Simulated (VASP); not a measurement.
# Cr (P6_3/mmc) in VASP: single point with PBEsol

Aim: the single point of Cr with PBEsol.

Everything below comes from runs of VASP 6.6.1. Logs are shortened: lines on timing, memory, paths and dates and some standing lists are left out, and cuts for length are marked.

### Step 1. The cell of the first run

It takes space group P6_3/mmc (No. 194, hexagonal). Conventional cell: a = 2.460 Å, b = 2.460 Å, c = 4.386 Å, α = 90.00°, β = 90.00°, γ = 120.00°. Cr (site symmetry -6m2) has 12 Cr at 2.46 to 2.61 Å within 3.2 Å.

### Step 2. Single point, PBEsol

INCAR

```
SYSTEM = Cr
PREC = Accurate ; ENCUT = 520
EDIFF = 1E-7 ; ISMEAR = -1
SIGMA = 0.1 ; LREAL = .FALSE.
LASPH = .TRUE. ; NELM = 60
ALGO = Normal ; ISIF = 2
LWAVE = .FALSE. ; LCHARG = .FALSE.
GGA = PS ; NBANDS = 19
```

KPOINTS

```
Automatic mesh
0
G
  24 24 12
  0 0 0
```

POSCAR

```
Cr
1.0
    2.4603196535      0.0000000000      0.0000000000
   -1.2301598267      2.1306993214      0.0000000000
    0.0000000000      0.0000000000      4.3858709536
Cr
2
Direct
    0.3333333333      0.6666666667      0.2500000000
    0.6666666667      0.3333333333      0.7500000000
```

Potentials or basis: VASP PAW PBE potentials, release 64 (Cr_pv).

On the command line:

```bash
$ cat potpaw_PBE.64/Cr_pv/POTCAR > POTCAR
$ mpirun -np 1 vasp_std > vasp.out
```

OUTCAR:

```text
SYSTEM = Cr
   PREC = Accurate
   ENCUT = 520
   EDIFF = 1E-7
   ISMEAR = -1
   LREAL = .FALSE.
   LASPH = .TRUE.
   NELM = 60
   ISIF = 2
   GGA = PS

 ion  position               nearest neighbor table
   1  0.333  0.667  0.250-   2 2.61   2 2.61   2 2.61   2 2.61   2 2.61   2 2.61
   2  0.667  0.333  0.750-   1 2.61   1 2.61   1 2.61   1 2.61   1 2.61   1 2.61

  LATTYP: Found a hexagonal cell.
 ALAT       =     2.4603196535
 C/A-ratio  =     1.7826427340

  Lattice vectors:

 A1 = (   2.4603196535,   0.0000000000,   0.0000000000)
 A2 = (  -1.2301598267,   2.1306993214,   0.0000000000)
 A3 = (   0.0000000000,   0.0000000000,   4.3858709536)

Analysis of symmetry for initial positions (statically):
=====================================================================
 Subroutine PRICEL returns:
 Original cell was already a primitive cell.

 Routine SETGRP: Setting up the symmetry group for a
 hexagonal supercell.

 Subroutine GETGRP returns: Found 24 space group operations
 (whereof 12 operations were pure point group operations)
 out of a pool of 24 trial point group operations.

The static configuration has the point symmetry D_3d.
 The point group associated with its full space group is D_6h.

Analysis of symmetry for dynamics (positions and initial velocities):
=====================================================================
 Subroutine PRICEL returns:
 Original cell was already a primitive cell.

 Routine SETGRP: Setting up the symmetry group for a
 hexagonal supercell.

 Subroutine GETGRP returns: Found 24 space group operations
 (whereof 12 operations were pure point group operations)
 out of a pool of 24 trial point group operations.

The dynamic configuration has the point symmetry D_3d.
 The point group associated with its full space group is D_6h.

 Subroutine INISYM returns: Found 24 space group operations
 (whereof 12 operations are pure point group operations),
 and found     1 'primitive' translations

----------------------------------------------------------------------------------------

                                     Primitive cell

  volume of cell :      22.9916

  direct lattice vectors                    reciprocal lattice vectors
     2.460319654  0.000000000  0.000000000     0.406451251  0.234664739  0.000000000
    -1.230159827  2.130699321  0.000000000     0.000000000  0.469329478  0.000000000
     0.000000000  0.000000000  4.385870954     0.000000000  0.000000000  0.228004884

  length of vectors
     2.460319654  2.460319654  4.385870954     0.469329478  0.469329478  0.228004884

  position of ions in fractional coordinates (direct lattice)
     0.333333333  0.666666667  0.250000000
     0.666666667  0.333333333  0.750000000

  ion indices of the primitive-cell ions
   primitive index   ion index
                 1           1
                 2           2

----------------------------------------------------------------------------------------

 KPOINTS: Automatic mesh

Automatic generation of k-mesh.
 Grid dimensions read from file:
 generate k-points for:   24   24   12

 Generating k-lattice:

  Cartesian coordinates                     Fractional coordinates (reciprocal lattice)
     0.016935469  0.009777697  0.000000000     0.041666667  0.000000000  0.000000000
     0.000000000  0.019555395  0.000000000     0.000000000  0.041666667  0.000000000
     0.000000000  0.000000000  0.019000407     0.000000000  0.000000000  0.083333333

  Length of vectors
     0.019555395  0.019555395  0.019000407

  Shift w.r.t. Gamma in fractional coordinates (k-lattice)
     0.000000000  0.000000000  0.000000000

 Subroutine IBZKPT returns following result:
 ===========================================

 Found    427 irreducible k-points:

 Following reciprocal coordinates:
            Coordinates               Weight
  0.000000  0.000000  0.000000      1.000000
  0.041667 -0.000000  0.000000      6.000000
  0.083333 -0.000000  0.000000      6.000000
  0.125000 -0.000000  0.000000      6.000000
  0.166667 -0.000000  0.000000      6.000000
  0.208333  0.000000  0.000000      6.000000
[... 16 lines left out ...]
  0.416667  0.041667  0.000000     12.000000
  0.458333  0.041667  0.000000     12.000000
 [... further k-points ...]
   k-points           NKPTS =    427   k-points in BZ     NKDIM =    427   number of bands    NBANDS=     19
   number of dos      NEDOS =    301   number of ions     NIONS =      2
   total plane-waves  NPLWV =  11664
   dimension x,y,z NGX =    18 NGY =   18 NGZ =   36
   dimension x,y,z NGXF=    36 NGYF=   36 NGZF=   72
   ions per type =               2
   NGX,Y,Z   is equivalent  to a cutoff of  12.16, 12.16, 13.65 a.u.
   NGXF,Y,Z  is equivalent  to a cutoff of  24.33, 24.33, 27.29 a.u.
 SYSTEM =  Cr
   PREC   = accura    normal or accurate (medium, high low for compatibility)
   ISTART =      0    job   : 0-new  1-cont  2-samecut
   ICHARG =      2    charge: 1-file 2-atom 10-const
   ISPIN  =      1    spin polarized calculation?
   LNONCOLLINEAR =      F non collinear calculations
   LSORBIT =      F    spin-orbit coupling
   LASPH  =      T    aspherical Exc in radial PAW
   ENCUT  =  520.0 eV  38.22 Ry    6.18 a.u.   4.57  4.57  8.15*2*pi/ulx,y,z
   NELM   =     60;   NELMIN=  2; NELMDL= -5     # of ELM steps
   EDIFF  = 0.1E-06   stopping-criterion for ELM
   LREAL  =      F    real-space projection
   EDIFFG = 0.1E-05   stopping-criterion for IOM
   NSW    =      0    number of steps for IOM
   IBRION =     -1    ionic relax: 0-MD 1-quasi-New 2-CG
   NFREE  =      0    steps in history (QN), initial steepest desc. (CG)
   ISIF   =      2    stress and relaxation
   ISYM   =      2    0-nonsym 1-usesym 2-fastsym
   POTIM  = 0.5000    time-step for ionic-motion
   TEBEG  =    0.0;   TEEND  =   0.0 temperature during run
   PSTRESS=    0.0 pullay stress
   NELECT =      24.0000    total number of electrons
   NUPDOWN=      -1.0000    fix difference up-down
   EMIN   =  10.00;   EMAX   =-10.00  energy-range for DOS
   EFERMI =   0.00;   METHOD = LEGACY
   ISMEAR =    -1;   SIGMA  =   0.10  broadening in eV -4-tet -1-fermi 0-gaus
   EFERMI_NEDOS =   21; number of points for ismear=-14 and -15
   IALGO  =     38    algorithm
   IMIX   =      4    mixing-type and parameters
     AMIX     =   0.40;   BMIX     =  1.00
     AMIX_MAG =   1.60;   BMIX_MAG =  1.00
  volume/ion in A,a.u.               =      11.50        77.58
  Fermi-wavevector in a.u.,A,eV,Ry     =   1.660691  3.138250 37.523416  2.757893
  Thomas-Fermi vector in A             =   2.747883
   LORBIT       =      0    0 simple, 1 ext, 2 COOP (PROOUT), +10 PAW based schemes
   GGA     = PS    functional components
   LHFCALC =     F    Hartree Fock is set to
   AEXX    =    0.0000 exact exchange contribution
   IVDW    =     0    specifies the selected vdW correction
   LEPSILON=     F    determine dielectric tensor
   LRPA    =     F    only Hartree local field effects (RPA)
 non-spin polarized calculation
  energy-cutoff  :      520.00
  volume of cell :       22.99
 maximum number of plane-waves:       636
   NGX =  9   NGY =  9   NGZ = 17

 number of electron      23.9999989 magnetization

 Free energy of the ion-electron system (eV)
  ---------------------------------------------------
  ext. energy  EPLUGINS =         0.00000000
  ---------------------------------------------------
  free energy    TOTEN  =       -19.69771221 eV

  energy without entropy =      -19.59507116  energy(sigma->0) =      -19.64639168

 E-fermi :  10.7178     XC(G=0): -13.8397

 val. band max:       10.7146269157   @ k =   0.3333   0.2500   0.0000
 cond. band min:      10.7180944356   @ k =   0.3333   0.1250   0.4167
 fundamental gap:      0.0034675199
 Fermi energy:        10.7177615639

 k-point     1 :       0.0000    0.0000    0.0000
  band No.  band energies     occupation
      1     -32.4244      2.00000
      2     -31.6582      2.00000
      3     -31.5041      2.00000
      4     -31.5041      2.00000
      5     -31.4308      2.00000
      6     -31.4308      2.00000
[... 11 lines left out ...]
     18      13.0066      0.00000
     19      18.1980      0.00000

 k-point     2 :       0.0417   -0.0000    0.0000
  band No.  band energies     occupation
      1     -32.4190      2.00000
      2     -31.6587      2.00000
      3     -31.5204      2.00000
      4     -31.5086      2.00000
      5     -31.4475      2.00000
      6     -31.4337      2.00000
[... 11 lines left out ...]
     18      13.2309      0.00000
     19      18.1980      0.00000

 k-point     3 :       0.0833   -0.0000    0.0000
  band No.  band energies     occupation
      1     -32.4029      2.00000
      2     -31.6603      2.00000
      3     -31.5683      2.00000
      4     -31.5215      2.00000
      5     -31.4962      2.00000
      6     -31.4423      2.00000
[... 11 lines left out ...]
     18      13.7695      0.00000
     19      18.1980      0.00000

 k-point     4 :       0.1250   -0.0000    0.0000
  band No.  band energies     occupation
      1     -32.3769      2.00000
      2     -31.6634      2.00000
      3     -31.6444      2.00000
      4     -31.5728      2.00000
      5     -31.5418      2.00000
      6     -31.4563      2.00000
[... 11 lines left out ...]
     18      14.4627      0.00000
     19      18.1980      0.00000

 k-point     5 :       0.1667   -0.0000    0.0000
  band No.  band energies     occupation
      1     -32.3421      2.00000
      2     -31.7435      2.00000
      3     -31.6711      2.00000
      4     -31.6683      2.00000
      5     -31.5679      2.00000
      6     -31.4747      2.00000
[... 11 lines left out ...]
     18      15.2392      0.00000
     19      18.1980      0.00000

 k-point     6 :       0.2083    0.0000    0.0000
  band No.  band energies     occupation
      1     -32.2999      2.00000
      2     -31.8589      2.00000
      3     -31.7835      2.00000
      4     -31.6756      2.00000
      5     -31.5978      2.00000
      6     -31.4965      2.00000
[... 11 lines left out ...]
     18      16.0681      0.00000
     19      18.1981      0.00000

 k-point     7 :       0.2500   -0.0000    0.0000
  band No.  band energies     occupation
      1     -32.2523      2.00000
      2     -31.9824      2.00000
      3     -31.9020      2.00000
      4     -31.6856      2.00000
      5     -31.6294      2.00000
      6     -31.5201      2.00000
[... 11 lines left out ...]
     18      16.9323      0.00000
     19      18.1983      0.00000

 k-point     8 :       0.2917   -0.0000    0.0000
  band No.  band energies     occupation
      1     -32.2015      2.00000
      2     -32.1054      2.00000
      3     -32.0184      2.00000
      4     -31.6987      2.00000
      5     -31.6606      2.00000
      6     -31.5439      2.00000
[... 256 lines left out ...]
 k-point    20 :       0.2917    0.0417    0.0000
  band No.  band energies     occupation
      1     -32.1728      2.00000
      2     -32.1629      2.00000
      3     -32.0754      2.00000
      4     -31.7073      2.00000
      5     -31.6820      2.00000
      6     -31.5642      2.00000
[... 11 lines left out ...]
     18      18.1989      0.00000
     19      18.3231      0.00000

 k-point    21 :       0.3333    0.0417    0.0000
  band No.  band energies     occupation
      1     -32.2680      2.00000
      2     -32.1724      2.00000
      3     -32.1222      2.00000
      4     -31.7252      2.00000
      5     -31.7102      2.00000
      6     -31.5858      2.00000
[... 11 lines left out ...]
     18      18.1993      0.00000
     19      18.2012      0.00000

 k-point    22 :       0.3750    0.0417    0.0000
  band No.  band energies     occupation
      1     -32.3533      2.00000
      2     -32.2509      2.00000
      3     -32.0758      2.00000
      4     -31.7448      2.00000
      5     -31.7330      2.00000
      6     -31.6035      2.00000
[... 11 lines left out ...]
     18      18.1996      0.00000
     19      18.2007      0.00000

 k-point    23 :       0.4167    0.0417    0.0000
  band No.  band energies     occupation
      1     -32.4134      2.00000
      2     -32.3061      2.00000
      3     -32.0383      2.00000
      4     -31.7633      2.00000
      5     -31.7490      2.00000
      6     -31.6160      2.00000
[... 11 lines left out ...]
     18      18.0278      0.00000
     19      18.2043      0.00000

 k-point    24 :       0.4583    0.0417    0.0000
  band No.  band energies     occupation
      1     -32.4443      2.00000
      2     -32.3345      2.00000
      3     -32.0164      2.00000
      4     -31.7754      2.00000
      5     -31.7573      2.00000
      6     -31.6225      2.00000
[... 11 lines left out ...]
     18      17.2769      0.00000
     19      18.2008      0.00000

 [... further k-points ...]
[... 5 lines left out ...]
  --------------------------------------------------------------------------------------
  -------------------------------------------------------------------------------------
  Total       -0.0711705     -0.0711705     -0.0599737     -0.0000000      0.0000000     -0.0000000
  in kB       -4.9595357     -4.9595357     -4.1792854     -0.0000000      0.0000000     -0.0000000
  external PRESSURE =      -4.6994523 kB  Pullay stress =       0.0000000 kB

 VOLUME and BASIS-vectors are now :
 -----------------------------------------------------------------------------
  energy-cutoff  :      520.00
  volume of cell :       22.99
      direct lattice vectors                 reciprocal lattice vectors
     2.460319654  0.000000000  0.000000000     0.406451251  0.234664739  0.000000000
    -1.230159827  2.130699321  0.000000000     0.000000000  0.469329478  0.000000000
     0.000000000  0.000000000  4.385870954     0.000000000  0.000000000  0.228004884

 POSITION                                       TOTAL-FORCE (eV/Angst)
 -----------------------------------------------------------------------------------
     -0.00000      1.42047      1.09647         0.000000     -0.000000      0.000000
      1.23016      0.71023      3.28940        -0.000000      0.000000      0.000000
 -----------------------------------------------------------------------------------
    total drift:                               -0.000000      0.000000     -0.000000

  FREE ENERGIE OF THE ION-ELECTRON SYSTEM (eV)
  ---------------------------------------------------
  free  energy   TOTEN  =       -19.6977122079 eV

  energy  without entropy=      -19.5950711568  energy(sigma->0) =      -19.64639168
```

Run time: 100 s. Hardware: 1 thread of Intel Xeon 6975P-C, shared host; peak memory 0.26 GiB.

Results:

```yaml
Free_energy: -19.6977 eV
Pressure: -0.5 GPa
Band_gap_on_the_k_mesh: zero (band 12 reaches 11.70 eV, above the bottom of band 13 at 10.36 eV)
```

Caveat: the PAW data sets were made with another functional, which shifts forces and pressure a little; the run has no spin polarisation. Spin polarisation is off, so any magnetic state and its effect on volume and gap are missing.
